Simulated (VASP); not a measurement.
# Sn (I4/mmm) in VASP: single point with r2SCAN

Aim: the single point of Sn with r2SCAN.

All numbers are computed with VASP 6.6.1; they aren't measurements. Logs are shortened: lines on timing, memory, paths and dates and some standing lists are left out, and cuts for length are marked.

**1. The cell of the first run**

It takes space group I4/mmm (No. 139, tetragonal). The conventional cell has a = 4.085 Å, b = 4.085 Å, c = 3.344 Å, α = 90.00°, β = 90.00°, γ = 90.00°. Sn (site symmetry 4/mmm) has 14 Sn at 3.34 to 4.09 Å within 4.4 Å.

**2. Single point, r2SCAN (27.90 Å³/atom)**

POSCAR reads:

```
Sn
1.0
   -2.0426281431      2.0426281431      1.6717587207
    2.0426281431     -2.0426281431      1.6717587207
    2.0426281431      2.0426281431     -1.6717587207
Sn
1
Direct
    0.0000000000      0.0000000000      0.0000000000
```

INCAR.step1 reads:

```
SYSTEM = Sn
PREC = Accurate
ENCUT = 550
ISMEAR = -1
SIGMA = 0.05
LREAL = .False.
LASPH = .True.
NELM = 120
NBANDS = 13
GGA = PE
ALGO = Normal
EDIFF = 1E-5
LWAVE = .True.
LCHARG = .False.
GGA_COMPAT = .False.
```

INCAR.step2 reads:

```
SYSTEM = Sn
PREC = Accurate
ENCUT = 550
EDIFF = 1E-6
ISMEAR = -1
SIGMA = 0.05
LREAL = .False.
LASPH = .True.
NELM = 120
ALGO = Normal
ISIF = 2
LWAVE = .False.
LCHARG = .False.
METAGGA = R2SCAN
LMIXTAU = .True.
NBANDS = 13
ISTART = 1
GGA_COMPAT = .False.
```

KPOINTS reads:

```
regular mesh
0
Gamma
  10 10 10
  0 0 0
```

Potentials or basis: VASP PAW PBE potentials, release 64 (Sn_d).

On the command line:

```bash
$ cat potpaw_PBE.64/Sn_d/POTCAR > POTCAR
$ cp INCAR.step1 INCAR
$ mpirun -np 1 vasp_std > vasp.out
$ cp INCAR.step2 INCAR
$ mpirun -np 1 vasp_std > vasp.out
```

OUTCAR:

```text
SYSTEM = Sn
   PREC = Accurate
   ENCUT = 550
   EDIFF = 1E-6
   ISMEAR = -1
   LREAL = .False.
   LASPH = .True.
   NELM = 120
   ISIF = 2
   METAGGA = R2SCAN
   ISTART = 1

 ion  position               nearest neighbor table
   1  0.000  0.000  0.000-

  LATTYP: Found a body centered tetragonal cell.
 ALAT       =     4.0852562862
 C/A-ratio  =     0.8184351745

  Lattice vectors:

 A1 = (  -2.0426281431,   2.0426281431,   1.6717587207)
 A2 = (   2.0426281431,  -2.0426281431,   1.6717587207)
 A3 = (   2.0426281431,   2.0426281431,  -1.6717587207)

Analysis of symmetry for initial positions (statically):
=====================================================================
 Subroutine PRICEL returns:
 Original cell was already a primitive cell.

 Routine SETGRP: Setting up the symmetry group for a
 body centered tetragonal supercell.

 Subroutine GETGRP returns: Found 16 space group operations
 (whereof 16 operations were pure point group operations)
 out of a pool of 16 trial point group operations.

The static configuration has the point symmetry D_4h.

Analysis of symmetry for dynamics (positions and initial velocities):
=====================================================================
 Subroutine PRICEL returns:
 Original cell was already a primitive cell.

 Routine SETGRP: Setting up the symmetry group for a
 body centered tetragonal supercell.

 Subroutine GETGRP returns: Found 16 space group operations
 (whereof 16 operations were pure point group operations)
 out of a pool of 16 trial point group operations.

The dynamic configuration has the point symmetry D_4h.

 Subroutine INISYM returns: Found 16 space group operations
 (whereof 16 operations are pure point group operations),
 and found     1 'primitive' translations

----------------------------------------------------------------------------------------

                                     Primitive cell

  volume of cell :      27.9005

  direct lattice vectors                    reciprocal lattice vectors
    -2.042628143  2.042628143  1.671758721     0.000000000  0.244782684  0.299086222
     2.042628143 -2.042628143  1.671758721     0.244782684  0.000000000  0.299086222
     2.042628143  2.042628143 -1.671758721     0.244782684  0.244782684  0.000000000

  length of vectors
     3.337579465  3.337579465  3.337579465     0.386485615  0.386485615  0.346174992

  position of ions in fractional coordinates (direct lattice)
     0.000000000  0.000000000  0.000000000

  ion indices of the primitive-cell ions
   primitive index   ion index
                 1           1

----------------------------------------------------------------------------------------

 KPOINTS: regular mesh

Automatic generation of k-mesh.
 Grid dimensions read from file:
 generate k-points for:   10   10   10

 Generating k-lattice:

  Cartesian coordinates                     Fractional coordinates (reciprocal lattice)
     0.000000000  0.024478268  0.029908622     0.100000000 -0.000000000  0.000000000
     0.024478268  0.000000000  0.029908622    -0.000000000  0.100000000  0.000000000
     0.024478268  0.024478268  0.000000000     0.000000000  0.000000000  0.100000000

  Length of vectors
     0.038648562  0.038648562  0.034617499

  Shift w.r.t. Gamma in fractional coordinates (k-lattice)
     0.000000000  0.000000000  0.000000000

 Subroutine IBZKPT returns following result:
 ===========================================

 Found    102 irreducible k-points:

 Following reciprocal coordinates:
            Coordinates               Weight
  0.000000  0.000000  0.000000      1.000000
  0.100000  0.000000 -0.000000      8.000000
  0.200000  0.000000 -0.000000      8.000000
  0.300000  0.000000  0.000000      8.000000
  0.400000  0.000000 -0.000000      8.000000
  0.500000 -0.000000  0.000000      4.000000
[... 16 lines left out ...]
  0.300000  0.300000 -0.000000      8.000000
  0.400000  0.300000 -0.000000     16.000000
 [... further k-points ...]
   k-points           NKPTS =    102   k-points in BZ     NKDIM =    102   number of bands    NBANDS=     13
   number of dos      NEDOS =    301   number of ions     NIONS =      1
   total plane-waves  NPLWV =  21952
   dimension x,y,z NGX =    28 NGY =   28 NGZ =   28
   dimension x,y,z NGXF=    56 NGYF=   56 NGZF=   56
   ions per type =               1
   NGX,Y,Z   is equivalent  to a cutoff of  13.95, 13.95, 13.95 a.u.
   NGXF,Y,Z  is equivalent  to a cutoff of  27.89, 27.89, 27.89 a.u.
 SYSTEM =  Sn
   PREC   = accura    normal or accurate (medium, high low for compatibility)
   ISTART =      1    job   : 0-new  1-cont  2-samecut
   ICHARG =      0    charge: 1-file 2-atom 10-const
   ISPIN  =      1    spin polarized calculation?
   LNONCOLLINEAR =      F non collinear calculations
   LSORBIT =      F    spin-orbit coupling
   LASPH  =      T    aspherical Exc in radial PAW
   ENCUT  =  550.0 eV  40.42 Ry    6.36 a.u.   6.38  6.38  6.38*2*pi/ulx,y,z
   NELM   =    120;   NELMIN=  2; NELMDL=  0     # of ELM steps
   EDIFF  = 0.1E-05   stopping-criterion for ELM
   LREAL  =      F    real-space projection
   EDIFFG = 0.1E-04   stopping-criterion for IOM
   NSW    =      0    number of steps for IOM
   IBRION =     -1    ionic relax: 0-MD 1-quasi-New 2-CG
   NFREE  =      0    steps in history (QN), initial steepest desc. (CG)
   ISIF   =      2    stress and relaxation
   ISYM   =      2    0-nonsym 1-usesym 2-fastsym
   POTIM  = 0.5000    time-step for ionic-motion
   TEBEG  =    0.0;   TEEND  =   0.0 temperature during run
   PSTRESS=    0.0 pullay stress
   NELECT =      14.0000    total number of electrons
   NUPDOWN=      -1.0000    fix difference up-down
   EMIN   =  10.00;   EMAX   =-10.00  energy-range for DOS
   EFERMI =   0.00;   METHOD = LEGACY
   ISMEAR =    -1;   SIGMA  =   0.05  broadening in eV -4-tet -1-fermi 0-gaus
   EFERMI_NEDOS =   21; number of points for ismear=-14 and -15
   IALGO  =     38    algorithm
   IMIX   =      4    mixing-type and parameters
     AMIX     =   0.40;   BMIX     =  1.00
     AMIX_MAG =   1.60;   BMIX_MAG =  1.00
  volume/ion in A,a.u.               =      27.90       188.28
  Fermi-wavevector in a.u.,A,eV,Ry     =   1.300909  2.458361 23.025998  1.692363
  Thomas-Fermi vector in A             =   2.432077
   LORBIT       =      0    0 simple, 1 ext, 2 COOP (PROOUT), +10 PAW based schemes
   METAGGA = R2SCAN    functional components
   LHFCALC =     F    Hartree Fock is set to
   AEXX    =    0.0000 exact exchange contribution
   IVDW    =     0    specifies the selected vdW correction
   LEPSILON=     F    determine dielectric tensor
   LRPA    =     F    only Hartree local field effects (RPA)
 non-spin polarized calculation
  energy-cutoff  :      550.00
  volume of cell :       27.90
 maximum number of plane-waves:       830
 NGX is ok and might be reduce to    28

 number of electron      14.0000001 magnetization

 Free energy of the ion-electron system (eV)
  ---------------------------------------------------
  ext. energy  EPLUGINS =         0.00000000
  ---------------------------------------------------
  free energy    TOTEN  =       -24.51133007 eV

  energy without entropy =      -24.50659971  energy(sigma->0) =      -24.50896489

 E-fermi :   7.6515     XC(G=0): -11.1103

 val. band max:        7.6372592047   @ k =  -0.2000   0.4000   0.1000
 cond. band min:       7.7455179004   @ k =  -0.3000   0.3000   0.3000
 fundamental gap:      0.1082586957
 Fermi energy:         7.6515382636

 k-point     1 :       0.0000    0.0000    0.0000
  band No.  band energies     occupation
      1     -14.5700      2.00000
      2     -14.4921      2.00000
      3     -14.4921      2.00000
      4     -14.4882      2.00000
      5     -14.3722      2.00000
      6      -3.7760      2.00000
      7      14.7097      0.00000
      8      14.7097      0.00000
      9      17.3933      0.00000
     10      18.1995      0.00000
     11      19.8560      0.00000
     12      20.9216      0.00000
     13      20.9216      0.00000

 k-point     2 :       0.1000    0.0000   -0.0000
  band No.  band energies     occupation
      1     -14.5605      2.00000
      2     -14.4932      2.00000
      3     -14.4883      2.00000
      4     -14.4753      2.00000
      5     -14.3775      2.00000
      6      -3.5288      2.00000
      7      13.9611      0.00000
      8      14.1090      0.00000
      9      15.8243      0.00000
     10      18.7674      0.00000
     11      19.2305      0.00000
     12      19.9339      0.00000
     13      20.8746      0.00000

 k-point     3 :       0.2000    0.0000   -0.0000
  band No.  band energies     occupation
      1     -14.5570      2.00000
      2     -14.4990      2.00000
      3     -14.4564      2.00000
      4     -14.4401      2.00000
      5     -14.3902      2.00000
      6      -2.7851      2.00000
      7      11.8174      0.00000
      8      12.7381      0.00000
      9      13.8393      0.00000
     10      17.4839      0.00000
     11      17.6803      0.00000
     12      21.3462      0.00000
     13      21.7465      0.00000
[... 305 lines left out ...]
 k-point    23 :       0.3000    0.3000   -0.0000
  band No.  band energies     occupation
      1     -14.5568      2.00000
      2     -14.4704      2.00000
      3     -14.4157      2.00000
      4     -14.4050      2.00000
      5     -14.3519      2.00000
      6       2.4163      2.00000
      7       4.5544      2.00000
      8       6.1610      2.00000
      9      11.6643      0.00000
     10      17.0874      0.00000
     11      18.6437      0.00000
     12      23.7710      0.00000
     13      24.3954      0.00000

 k-point    24 :       0.4000    0.3000   -0.0000
  band No.  band energies     occupation
      1     -14.5413      2.00000
      2     -14.4587      2.00000
      3     -14.4324      2.00000
      4     -14.4018      2.00000
      5     -14.3798      2.00000
      6       1.4696      2.00000
      7       5.0469      2.00000
      8       6.5573      2.00000
      9      12.3239      0.00000
     10      17.2545      0.00000
     11      19.5803      0.00000
     12      24.3166      0.00000
     13      24.7941      0.00000

 [... further k-points ...]
[... 5 lines left out ...]
  --------------------------------------------------------------------------------------
  -------------------------------------------------------------------------------------
  Total       -0.2658716     -0.2658716     -0.2052392      0.0000000      0.0000000      0.0000000
  in kB      -15.2675857    -15.2675857    -11.7857904      0.0000000      0.0000000      0.0000000
  external PRESSURE =     -14.1069872 kB  Pullay stress =       0.0000000 kB

 VOLUME and BASIS-vectors are now :
 -----------------------------------------------------------------------------
  energy-cutoff  :      550.00
  volume of cell :       27.90
      direct lattice vectors                 reciprocal lattice vectors
    -2.042628143  2.042628143  1.671758721     0.000000000  0.244782684  0.299086222
     2.042628143 -2.042628143  1.671758721     0.244782684  0.000000000  0.299086222
     2.042628143  2.042628143 -1.671758721     0.244782684  0.244782684  0.000000000

 POSITION                                       TOTAL-FORCE (eV/Angst)
 -----------------------------------------------------------------------------------
      0.00000      0.00000      0.00000         0.000000     -0.000000      0.000000
 -----------------------------------------------------------------------------------
    total drift:                               -0.000000     -0.000000     -0.000000

  FREE ENERGIE OF THE ION-ELECTRON SYSTEM (eV)
  ---------------------------------------------------
  free  energy   TOTEN  =       -24.5113300729 eV

  energy  without entropy=      -24.5065997068  energy(sigma->0) =      -24.50896489
```

Run time: 4.6 min. Hardware: 1 thread of Intel Xeon 8259CL, shared host; peak memory 0.19 GiB.

Results:

```
Free energy            : -24.5113 eV
Pressure               : -1.4 GPa
Band gap on the k mesh : zero (bands 7 and 8 overlap by 9.09 eV)
```

Caveat: the PAW data sets were made with another functional, which shifts forces and pressure a little; spin-orbit coupling is left out, which moves the levels of the heavy elements.

The gap in the log of VASP goes by the Fermi energy; the results here count the filled bands.